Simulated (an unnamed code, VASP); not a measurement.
# One calculation of Ga2AsP, two programs

```
Ga P As
1.0
     4.03475    0.00000    0.00000
     0.00000    4.03475    0.00000
     0.00000    0.00000    9.82911
Ga P As
4 2 2
Direct
  0.00000 0.00000 0.00000
  0.50000 0.50000 0.00000
  0.00000 0.50000 0.31367
  0.50000 0.00000 0.68633
  0.00000 0.00000 0.50000
  0.50000 0.50000 0.50000
  0.50000 0.00000 0.16551
  0.00000 0.50000 0.83449
```

Alike in both runs: functional PBE; k mesh 4 × 4 × 2; occupations gaussian, width 0.1 eV; no spin polarisation.

The unnamed code relaxed the structure, and its values are those at the end. VASP's run is a single point on that final structure, the one shown.

```csv
,VASP,unnamed code
version,VASP 6.6.1,unnamed code
potentials or method,"VASP PAW PBE potentials, release 64 (Ga_d, P, As), cutoff 520 eV","scalar-relativistic, plane waves, PAW"
valence electrons in the cell,72,92
```

|  | VASP | unnamed code | unnamed code less VASP |
| --- | --- | --- | --- |
| gap on the k mesh at the Fermi level (eV) | none | none | - |
| pressure (GPa) | 0.1 | -0.1 | -0.16 |
| rms of the force components (eV/Å) | 0.006 | 0.006 | -0.0005 |

A gap of «none» marks a metal or a gap that the smearing closes. The functional is the same, so the differences come from potentials, cutoffs and numerics. VASP's potentials hold 72 valence electrons a cell and the unnamed code's 92, so a difference there can come from the potentials and not from the codes.

The k mesh is coarse, so the values compare programs but aren't converged.

How long it took:

|  | unnamed code | VASP |
| --- | --- | --- |
| wall time | 100 s | not given |
| run on | 1 thread | 1 core |
| processor | Arm Neoverse V1 | Intel Xeon 6975P-C (Granite Rapids) |
| launch command | `dft run input.yaml --threads 1 --pin off --max-ram 2560MiB --backend cpu --events-out ev --progress --plain --runs-dir out` | `mpirun -np 1 vasp_std > vasp.out` |

Each time is that of a single run on a shared host, so it is rough. The unnamed code's time covers its whole relaxation, of 9 steps. The unnamed code was a development build. These times show the scale of the cost.
